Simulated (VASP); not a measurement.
**HfC: vibrations by perturbation theory with LDA**

HfC:

```
Hf C
1.0
     0.00000    2.32500    2.32500
     2.32500    0.00000    2.32500
     2.32500    2.32500    0.00000
Hf C
1 1
Direct
  0.50000 0.50000 0.50000
  0.00000 0.00000 0.00000
```

* Program: VASP 6.6.1
* Task: vibrations by perturbation theory
* Functional: LDA
* Potentials or basis: VASP PAW LDA potentials, release 64 (Hf_pv, C)
* Cutoff: 600 eV
* k mesh: 7 × 7 × 7
* Occupations: fermi-dirac, width 0.05 eV
* Spin: no spin polarisation
* Dipole correction: no
* Further INCAR settings: ALGO = Normal; EDIFF = 1e-08; IBRION = 8; NSW = 1

- Highest phonon frequency at Γ: 423 cm⁻¹

Phonon frequencies in cm⁻¹ (negative: imaginary):
| q point | frequencies |
| --- | --- |
| (0.000, 0.000, 0.000) | 0 0 0 423 423 423 |

It took 51 s on 1 thread of Intel(R) Xeon(R) Platinum 8259CL CPU @ 2.50GHz (Skylake/Cascade Lake), with other jobs on the host, peak memory 0.18 GiB.

Caveat: the cell stands under pressure or tension, which shifts response properties.
